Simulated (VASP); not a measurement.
# KBe2 (P6/mmm) in VASP: a series of runs

Runs on KBe2. Level: PBE. Tasks: single point, relaxation of cell and atoms.

Everything below comes from runs of VASP 6.6.1. Logs are shortened: lines on timing, memory, paths and dates and some standing lists are left out, and cuts for length are marked.

## 1. The cell of the first run

The structure is hexagonal, space group P6/mmm (No. 191). Conventional cell: a = 3.858 Å, b = 3.858 Å, c = 5.349 Å, α = 90.00°, β = 90.00°, γ = 120.00°. K (site symmetry 6/mmm) has 12 Be at 3.48 Å and 6 K at 3.86 Å within 4.6 Å. Be (site symmetry -6m2) has 3 Be at 2.23 Å within 2.9 Å.

The cell was generated, and may not be a known phase.

## 2. Single point, PBE

File INCAR:

```
SYSTEM = KBe2
PREC = Accurate
ENCUT = 600
EDIFF = 1E-6
ISMEAR = 0
SIGMA = 0.1
LREAL = .FALSE.
LASPH = .TRUE.
NELM = 120
ALGO = Normal
ISIF = 2
LWAVE = .FALSE.
LCHARG = .FALSE.
GGA = PE
NBANDS = 14
GGA_COMPAT = .FALSE.
```

File KPOINTS:

```
Automatic mesh
0
G
  6 6 4
  0 0 0
```

File POSCAR:

```
KBe2
1.0
    3.8576370220      0.0000000000      0.0000000000
   -1.9288185110      3.3408116596      0.0000000000
    0.0000000000      0.0000000000      5.3492050393
K Be
1 2
Direct
    0.0000000000      0.0000000000      0.5000000000
    0.3333333333      0.6666666667      0.0000000000
    0.6666666667      0.3333333333      0.0000000000
```

Potentials or basis: VASP PAW PBE potentials, release 64 (K_sv, Be).

The run is started by

```sh
$ cat potpaw_PBE.64/K_sv/POTCAR potpaw_PBE.64/Be/POTCAR > POTCAR
$ mpirun -np 1 vasp_std > vasp.out
```

OUTCAR:

```text
SYSTEM = KBe2
   PREC = Accurate
   ENCUT = 600
   EDIFF = 1E-6
   ISMEAR = 0
   LREAL = .FALSE.
   LASPH = .TRUE.
   NELM = 120
   ISIF = 2
   GGA = PE

 ion  position               nearest neighbor table
   1  0.000  0.000  0.500-
   2  0.333  0.667  0.000-   3 2.23   3 2.23   3 2.23
   3  0.667  0.333  0.000-   2 2.23   2 2.23   2 2.23

  LATTYP: Found a hexagonal cell.
 ALAT       =     3.8576370220
 C/A-ratio  =     1.3866532825

  Lattice vectors:

 A1 = (   3.8576370220,   0.0000000000,   0.0000000000)
 A2 = (  -1.9288185110,   3.3408116596,   0.0000000000)
 A3 = (   0.0000000000,   0.0000000000,   5.3492050393)

Analysis of symmetry for initial positions (statically):
=====================================================================
 Subroutine PRICEL returns:
 Original cell was already a primitive cell.

 Routine SETGRP: Setting up the symmetry group for a
 hexagonal supercell.

 Subroutine GETGRP returns: Found 24 space group operations
 (whereof 24 operations were pure point group operations)
 out of a pool of 24 trial point group operations.

The static configuration has the point symmetry D_6h.

Analysis of symmetry for dynamics (positions and initial velocities):
=====================================================================
 Subroutine PRICEL returns:
 Original cell was already a primitive cell.

 Routine SETGRP: Setting up the symmetry group for a
 hexagonal supercell.

 Subroutine GETGRP returns: Found 24 space group operations
 (whereof 24 operations were pure point group operations)
 out of a pool of 24 trial point group operations.

The dynamic configuration has the point symmetry D_6h.

 Subroutine INISYM returns: Found 24 space group operations
 (whereof 24 operations are pure point group operations),
 and found     1 'primitive' translations

----------------------------------------------------------------------------------------

                                     Primitive cell

  volume of cell :      68.9386

  direct lattice vectors                    reciprocal lattice vectors
     3.857637022  0.000000000  0.000000000     0.259226048  0.149664229  0.000000000
    -1.928818511  3.340811660  0.000000000     0.000000000  0.299328457  0.000000000
     0.000000000  0.000000000  5.349205039     0.000000000  0.000000000  0.186943666

  length of vectors
     3.857637022  3.857637022  5.349205039     0.299328457  0.299328457  0.186943666

  position of ions in fractional coordinates (direct lattice)
     0.000000000  0.000000000  0.500000000
     0.333333333  0.666666667  0.000000000
     0.666666667  0.333333333  0.000000000

  ion indices of the primitive-cell ions
   primitive index   ion index
                 1           1
                 2           2
                 3           3

----------------------------------------------------------------------------------------

 KPOINTS: Automatic mesh

Automatic generation of k-mesh.
 Grid dimensions read from file:
 generate k-points for:    6    6    4

 Generating k-lattice:

  Cartesian coordinates                     Fractional coordinates (reciprocal lattice)
     0.043204341  0.024944038  0.000000000     0.166666667  0.000000000  0.000000000
     0.000000000  0.049888076  0.000000000     0.000000000  0.166666667  0.000000000
     0.000000000  0.000000000  0.046735916     0.000000000  0.000000000  0.250000000

  Length of vectors
     0.049888076  0.049888076  0.046735916

  Shift w.r.t. Gamma in fractional coordinates (k-lattice)
     0.000000000  0.000000000  0.000000000

 Subroutine IBZKPT returns following result:
 ===========================================

 Found     21 irreducible k-points:

 Following reciprocal coordinates:
            Coordinates               Weight
  0.000000  0.000000  0.000000      1.000000
  0.166667 -0.000000  0.000000      6.000000
  0.333333  0.000000  0.000000      6.000000
  0.500000  0.000000  0.000000      3.000000
  0.166667  0.166667  0.000000      6.000000
  0.333333  0.166667  0.000000     12.000000
[... 13 lines left out ...]
  0.333333  0.166667  0.500000     12.000000
  0.333333  0.333333  0.500000      2.000000
   k-points           NKPTS =     21   k-points in BZ     NKDIM =     21   number of bands    NBANDS=     14
   number of dos      NEDOS =    301   number of ions     NIONS =      3
   total plane-waves  NPLWV =  49152
   dimension x,y,z NGX =    32 NGY =   32 NGZ =   48
   dimension x,y,z NGXF=    64 NGYF=   64 NGZF=   96
   ions per type =               1   2
   NGX,Y,Z   is equivalent  to a cutoff of  13.79, 13.79, 14.92 a.u.
   NGXF,Y,Z  is equivalent  to a cutoff of  27.58, 27.58, 29.84 a.u.
 SYSTEM =  KBe2
   PREC   = accura    normal or accurate (medium, high low for compatibility)
   ISTART =      0    job   : 0-new  1-cont  2-samecut
   ICHARG =      2    charge: 1-file 2-atom 10-const
   ISPIN  =      1    spin polarized calculation?
   LNONCOLLINEAR =      F non collinear calculations
   LSORBIT =      F    spin-orbit coupling
   LASPH  =      T    aspherical Exc in radial PAW
   ENCUT  =  600.0 eV  44.10 Ry    6.64 a.u.   7.70  7.70 10.68*2*pi/ulx,y,z
   NELM   =    120;   NELMIN=  2; NELMDL= -5     # of ELM steps
   EDIFF  = 0.1E-05   stopping-criterion for ELM
   LREAL  =      F    real-space projection
   EDIFFG = 0.1E-04   stopping-criterion for IOM
   NSW    =      0    number of steps for IOM
   IBRION =     -1    ionic relax: 0-MD 1-quasi-New 2-CG
   NFREE  =      0    steps in history (QN), initial steepest desc. (CG)
   ISIF   =      2    stress and relaxation
   ISYM   =      2    0-nonsym 1-usesym 2-fastsym
   POTIM  = 0.5000    time-step for ionic-motion
   TEBEG  =    0.0;   TEEND  =   0.0 temperature during run
   PSTRESS=    0.0 pullay stress
   NELECT =      13.0000    total number of electrons
   NUPDOWN=      -1.0000    fix difference up-down
   EMIN   =  10.00;   EMAX   =-10.00  energy-range for DOS
   EFERMI =   0.00;   METHOD = LEGACY
   ISMEAR =     0;   SIGMA  =   0.10  broadening in eV -4-tet -1-fermi 0-gaus
   EFERMI_NEDOS =   21; number of points for ismear=-14 and -15
   IALGO  =     38    algorithm
   IMIX   =      4    mixing-type and parameters
     AMIX     =   0.40;   BMIX     =  1.00
     AMIX_MAG =   1.60;   BMIX_MAG =  1.00
  volume/ion in A,a.u.               =      22.98       155.07
  Fermi-wavevector in a.u.,A,eV,Ry     =   0.938790  1.774056 11.991175  0.881327
  Thomas-Fermi vector in A             =   2.066037
   LORBIT       =      0    0 simple, 1 ext, 2 COOP (PROOUT), +10 PAW based schemes
   GGA     = PE    functional components
   LHFCALC =     F    Hartree Fock is set to
   AEXX    =    0.0000 exact exchange contribution
   IVDW    =     0    specifies the selected vdW correction
   LEPSILON=     F    determine dielectric tensor
   LRPA    =     F    only Hartree local field effects (RPA)
 non-spin polarized calculation
 Gauss-broadening in eV      SIGMA  =   0.10
  energy-cutoff  :      600.00
  volume of cell :       68.94
 maximum number of plane-waves:      2350
 NGX is ok and might be reduce to    32

 number of electron      13.0000000 magnetization

 Free energy of the ion-electron system (eV)
  ---------------------------------------------------
  ext. energy  EPLUGINS =         0.00000000
  ---------------------------------------------------
  free energy    TOTEN  =        -5.71985479 eV

  energy without entropy =       -5.70158303  energy(sigma->0) =       -5.71071891

 E-fermi :   1.1683     XC(G=0):  -7.8931

 val. band max:        1.1528179825   @ k =   0.1667   0.1667   0.0000
 cond. band min:       1.1870324297   @ k =   0.1667   0.1667   0.2500
 fundamental gap:      0.0342144472
 Fermi energy:         1.1682531716

 k-point     1 :       0.0000    0.0000    0.0000
  band No.  band energies     occupation
      1     -29.5763      2.00000
      2     -13.0049      2.00000
      3     -12.9833      2.00000
      4     -12.9833      2.00000
      5      -4.3684      2.00000
      6       0.7576      2.00000
      7       2.6497      0.00000
      8       3.5393      0.00000
      9       3.5393      0.00000
     10       7.6868      0.00000
     11       7.6868      0.00000
     12       7.7667      0.00000
     13       7.7667      0.00000
     14       8.7428      0.00000

 k-point     2 :       0.1667   -0.0000    0.0000
  band No.  band energies     occupation
      1     -29.5674      2.00000
      2     -13.0761      2.00000
      3     -13.0033      2.00000
      4     -12.9871      2.00000
      5      -4.0442      2.00000
      6       0.9411      1.99868
      7       2.3119      0.00000
      8       3.0448      0.00000
      9       3.1073      0.00000
     10       6.5387      0.00000
     11       7.6671      0.00000
     12       7.7549      0.00000
     13       7.8791      0.00000
     14       8.4927      0.00000

 k-point     3 :       0.3333    0.0000    0.0000
  band No.  band energies     occupation
      1     -29.5497      2.00000
      2     -13.2546      2.00000
      3     -13.0429      2.00000
      4     -12.9512      2.00000
      5      -3.1156      2.00000
      6       0.2370      2.00000
      7       1.4570      0.00004
      8       2.3524      0.00000
      9       3.9850      0.00000
     10       5.5763      0.00000
     11       5.8467      0.00000
     12       7.4847      0.00000
     13       7.9446      0.00000
     14       9.0249      0.00000
[... 273 lines left out ...]
 k-point    20 :       0.3333    0.1667    0.5000
  band No.  band energies     occupation
      1     -29.5405      2.00000
      2     -13.2917      2.00000
      3     -13.1092      2.00000
      4     -12.9494      2.00000
      5      -2.1330      2.00000
      6      -0.4599      2.00000
      7       1.1055      1.62482
      8       1.5189      0.00000
      9       3.0791      0.00000
     10       6.9164      0.00000
     11       7.6319      0.00000
     12       7.9076      0.00000
     13       8.4229      0.00000
     14       8.8222      0.00000

 k-point    21 :       0.3333    0.3333    0.5000
  band No.  band energies     occupation
      1     -29.5361      2.00000
      2     -13.2279      2.00000
      3     -13.2279      2.00000
      4     -12.9393      2.00000
      5      -1.0976      2.00000
      6      -1.0976      2.00000
      7       0.0778      2.00000
      8       2.5083      0.00000
      9       2.5083      0.00000
     10       6.2665      0.00000
     11       8.1695      0.00000
     12       8.1695      0.00000
     13       8.3978      0.00000
     14       8.3978      0.00000

------------------------ aborting loop because EDIFF is reached ----------------------------------------

  FORCE on cell =-STRESS in cart. coord.  units (eV):
  Direction    XX          YY          ZZ          XY          YZ          ZX
  --------------------------------------------------------------------------------------
  -------------------------------------------------------------------------------------
  Total        0.0196395      0.0196395     -0.0143633      0.0000000     -0.0000000      0.0000000
  in kB        0.4564335      0.4564335     -0.3338133      0.0000000     -0.0000000      0.0000000
  external PRESSURE =       0.1930179 kB  Pullay stress =       0.0000000 kB

 VOLUME and BASIS-vectors are now :
 -----------------------------------------------------------------------------
  energy-cutoff  :      600.00
  volume of cell :       68.94
      direct lattice vectors                 reciprocal lattice vectors
     3.857637022  0.000000000  0.000000000     0.259226048  0.149664229  0.000000000
    -1.928818511  3.340811660  0.000000000     0.000000000  0.299328457  0.000000000
     0.000000000  0.000000000  5.349205039     0.000000000  0.000000000  0.186943666

 POSITION                                       TOTAL-FORCE (eV/Angst)
 -----------------------------------------------------------------------------------
      0.00000      0.00000      2.67460         0.000000      0.000000     -0.000000
     -0.00000      2.22721      0.00000         0.000000      0.000000     -0.000000
      1.92882      1.11360      0.00000        -0.000000      0.000000      0.000000
 -----------------------------------------------------------------------------------
    total drift:                                0.000000      0.000000      0.000000

  FREE ENERGIE OF THE ION-ELECTRON SYSTEM (eV)
  ---------------------------------------------------
  free  energy   TOTEN  =        -5.7198547877 eV

  energy  without entropy=       -5.7015830265  energy(sigma->0) =       -5.71071891
```

Run time: 34 s. Hardware: 1 thread of Intel Xeon (Emerald Rapids), shared host; peak memory 0.21 GiB.

Results:

| Quantity | Value |
| --- | --- |
| Free energy | -5.7199 eV |
| Pressure | 0.0 GPa |
| Band gap on the k mesh | zero (an odd number of electrons rules out a gap without spin polarisation) |

Stress tensor (GPa, compression positive):
```
 0.05  0.00  0.00
 0.00  0.05  0.00
 0.00  0.00 -0.03
```

Levels at points of the mesh, in eV from the Fermi level:
| k point | band 2 | band 3 | band 4 | band 5 | band 6 | band 7 | band 8 | band 9 | band 10 | band 11 |
| --- | --- | --- | --- | --- | --- | --- | --- | --- | --- | --- |
| (0.00, 0.00, 0.00) | -14.17 | -14.15 | -14.15 | -5.54 | -0.41 | 1.48 | 2.37 | 2.37 | 6.52 | 6.52 |
| (0.50, 0.00, 0.00) | -14.51 | -14.23 | -14.10 | -2.95 | -2.70 | 0.72 | 0.91 | 2.98 | 3.39 | 5.15 |
| (0.00, 0.00, 0.50) | -14.20 | -14.15 | -14.15 | -5.03 | -2.17 | 2.55 | 2.55 | 4.00 | 5.66 | 5.66 |
| (0.50, 0.00, 0.50) | -14.51 | -14.23 | -14.12 | -3.07 | -2.30 | 0.73 | 0.76 | 1.21 | 5.66 | 5.67 |

## 3. Single point, PBE

File INCAR:

```
SYSTEM = KBe2
PREC = Accurate ; ENCUT = 600
EDIFF = 1E-6 ; ISMEAR = 0
SIGMA = 0.1 ; LREAL = .False.
LASPH = .True. ; NELM = 120
ALGO = Normal ; ISIF = 2
LWAVE = .False. ; LCHARG = .False.
GGA = PE ; NBANDS = 14
GGA_COMPAT = .False.
```

File KPOINTS:

```
regular mesh
0
Gamma
  12 12 10
  0 0 0
```

File POSCAR:

```
KBe2
1.0
    3.8432568449      0.0000000000      0.0000000000
   -1.9216284225      3.3283580610      0.0000000000
    0.0000000000      0.0000000000      5.3959869244
K Be
1 2
Direct
    0.0000000000      0.0000000000      0.5000000000
    0.3333333333      0.6666666667      0.0000000000
    0.6666666667      0.3333333333      0.0000000000
```

Potentials or basis: VASP PAW PBE potentials, release 64 (K_sv, Be).

The run is started by

```sh
$ cat potpaw_PBE.64/K_sv/POTCAR potpaw_PBE.64/Be/POTCAR > POTCAR
$ mpirun -np 1 vasp_std > vasp.out
```

Run time: 2.5 min. Hardware: 1 thread of Intel Xeon 8481C, shared host; peak memory 0.3 GiB.

It converged, with:

```yaml
Free_energy: -5.7623 eV
Pressure: 0.1 GPa
Band_gap_on_the_k_mesh: zero (an odd number of electrons rules out a gap without spin polarisation)
```

Levels at points of the mesh, in eV from the Fermi level:
| k point | band 2 | band 3 | band 4 | band 5 | band 6 | band 7 | band 8 | band 9 | band 10 | band 11 |
| --- | --- | --- | --- | --- | --- | --- | --- | --- | --- | --- |
| (0.00, 0.00, 0.00) | -14.25 | -14.22 | -14.22 | -5.65 | -0.55 | 1.37 | 2.30 | 2.30 | 6.44 | 6.44 |
| (0.50, 0.00, 0.00) | -14.58 | -14.30 | -14.17 | -3.04 | -2.81 | 0.63 | 0.82 | 2.92 | 3.29 | 5.06 |
| (0.00, 0.00, 0.50) | -14.27 | -14.22 | -14.22 | -5.16 | -2.25 | 2.46 | 2.46 | 3.83 | 5.64 | 5.64 |
| (0.50, 0.00, 0.50) | -14.58 | -14.30 | -14.19 | -3.16 | -2.43 | 0.67 | 0.67 | 1.17 | 5.54 | 5.61 |

(Continued in part 2 of 2.)

The gap in the log of VASP goes by the Fermi energy; the results here count the filled bands.